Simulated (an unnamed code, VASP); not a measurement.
CdS: VASP beside the unnamed code

INCAR

```
SYSTEM = CdS
ALGO = Normal ; EDIFF = 1E-7
EDIFFG = -0.002 ; ENCUT = 450
GGA = PE ; GGA_COMPAT = .False.
IBRION = 2 ; ISIF = 2
ISMEAR = 0 ; LASPH = .True.
LCHARG = .False. ; LREAL = .False.
LWAVE = .False. ; NELM = 120
NELMIN = 4 ; NSW = 60
PREC = Accurate ; SIGMA = 0.02
```

Contents of KPOINTS:

```
k-points
0
Gamma
  8 8 8
  0 0 0
```

The input POSCAR:

```
CdS
1.0
    0.0000000000      2.9337503887      3.0051297508
    2.9337503887      0.0000000000      3.0051297508
    2.9337503887      2.9337503887      0.0000000000
Cd S
1 1
Direct
    0.0000000000      0.0000000000      0.0000000000
    0.2500000000      0.2500000000      0.2500000000
```

Input for the unnamed code:

```yaml
crystal:
  lattice:
    - [0.0, 2.9337503887, 3.0051297508]
    - [2.9337503887, 0.0, 3.0051297508]
    - [2.9337503887, 2.9337503887, 0.0]
  atoms:
    - { symbol: Cd, position: [0.0, 0.0, 0.0] }
    - { symbol: S, position: [0.25, 0.25, 0.25] }
basis:
  ecutwfc: 420
kpoints:
  mp_grid: { grid: [8, 8, 8] }
hamiltonian:
  xc: pbe
  pseudopotentials: { kind: paw, paw: { folder: soft_1 } }
scf:
  occupations: { method: gaussian, width: 0.02 }
output:
  forces: true
  stress: true
  eigenvalues: true
relax:
  adjacent_minimum: "off"
  f_tol: 0.002
  max_steps: 40
```

Change from the starting cell: strained cell.

Alike in both runs: task relaxation of the atoms; functional PBE; k mesh 8 × 8 × 8; occupations gaussian, width 0.02 eV; no spin polarisation.

|  | VASP | unnamed code |
| --- | --- | --- |
| version | VASP 6.6.1 | unnamed code |
| potentials or method | VASP PAW PBE potentials, release 64 (Cd, S) | scalar-relativistic, plane waves, PAW |
| plane-wave cutoff (eV) | 450 | 420 |
| valence electrons in the cell | 18 | 26 |

|  | VASP | unnamed code | unnamed code less VASP |
| --- | --- | --- | --- |
| gap on the k mesh at the Fermi level, each at its own relaxed structure (eV) | 1.03 | 1.03 | -0.003 |

VASP's potentials hold 18 valence electrons a cell and the unnamed code's 26, so a difference there can come from the potentials and not from the codes. The unnamed code's warnings: stress scf threshold loose.

Noted on VASP's run: the relaxation stopped at its first step, so nothing moved.

Cost of the runs:

|  | VASP | unnamed code |
| --- | --- | --- |
| wall time | not given | 2 s |
| run on | 1 core | 3 threads |
| processor | virtual AMD Turin | Intel Xeon at 2.3 GHz |
| launch command | `mpirun -np 1 vasp_std > vasp.out` | `dft run input.yaml --threads 3 --pin off --max-ram 6144MiB --backend cpu --events-out ev --progress --plain --runs-dir out` |

Each time is that of a single run on a host shared with other jobs, which can slow it. The unnamed code's time covers its whole relaxation. The unnamed code was a development build.
